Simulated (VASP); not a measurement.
Here is a VASP 6.6.1 calculation.

Contents of INCAR:

```
ALGO = Normal ; EDIFF = 1E-7
EDIFFG = -0.02 ; ENCUT = 600
GGA_COMPAT = False ; IBRION = 2
ISIF = 8 ; ISMEAR = -1
LASPH = True ; LCHARG = False
LREAL = False ; LWAVE = False
NELM = 120 ; NELMIN = 4
NSW = 80 ; PREC = Accurate
SIGMA = 0.05
```

The input KPOINTS:

```
k-points
0
Gamma
  7 7 7
```

File POSCAR:

```
Cu3Sn
1.0
    4.3600560000      0.0000000000      0.0000000000
    2.1800280000      3.7759192579      0.0000000000
    2.1800280000      1.2586397526      3.5599708167
Cu Sn
3 1
Direct
    0.5000000000      0.5000000000      0.5000000000
    0.7500000000      0.7500000000      0.7500000000
    0.2500000000      0.2500000000      0.2500000000
    0.0000000000      0.0000000000      0.0000000000
```

Potentials or basis: VASP PAW LDA potentials, release 64 (Cu, Sn_d).

The run is started by

```console
$ cat potpaw_LDA.64/Cu/POTCAR potpaw_LDA.64/Sn_d/POTCAR > POTCAR
$ mpirun -np 1 vasp_std > vasp.out
```

Question: Predict the space group after relaxing (to 0.1 Å).

Answer: Fm-3m (No. 225).

Question: Predict the relaxed cell.

Answer: a = 4.235 Å, b = 4.235 Å, c = 4.235 Å, α = 60.00°, β = 60.00°, γ = 60.00°.

Step by step:
```tsv
step	energy change (eV)	largest force (eV/Å)	pressure (GPa)	volume (Å³)
1	0.0000	0.0000	-9.95	58.61
2	-0.1103	0.0000	7.63	51.23
3	-0.1663	0.0000	-0.06	53.72
```

Time and hardware: the LDA cell relaxation behind this (4 atoms in its input) took 1.8 min of wall time on one MPI rank of Intel Xeon 8481C. The host was shared with other jobs, which can slow a run.
